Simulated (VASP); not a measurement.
B16P16H (a cell with a defect), 33 atoms in the cell. The cell holds a defect, 33 atoms: a = 7.878 Å, b = 7.878 Å, c = 7.878 Å, α = 109.47°, β = 109.47°, γ = 109.47°. 

```yaml
Program: VASP 6.6.1
Task: single point
Functional: PBE
Potentials_or_basis: VASP PAW PBE potentials, release 64 (B, P, H)
Cutoff: 420 eV
k_mesh: 1 × 1 × 1, shifted
Occupations: fermi-dirac, width 0.01 eV
Spin: no spin polarisation
Dipole_correction: no
Charge: 1
Further_INCAR_settings: LREAL = Auto; ALGO = Normal; EDIFF = 1e-06; NBANDS = 86; NELECT = 128.0
```

Potentials or basis: VASP PAW PBE potentials, release 64 (B, P, H).

The run is started by

```sh
$ cat potpaw_PBE.64/B/POTCAR potpaw_PBE.64/P/POTCAR potpaw_PBE.64/H/POTCAR > POTCAR
$ mpirun -np 1 vasp_std > vasp.out
```

Hardware: 1 thread of Intel Xeon 8481C, on a shared host.

Q: Estimate the wall time of this run.

A: Wall time 2.2 min on 1 thread of Intel Xeon 8481C, on a shared host, peak memory 0.39 GiB. Counts: scf iterations 15, k points 1.
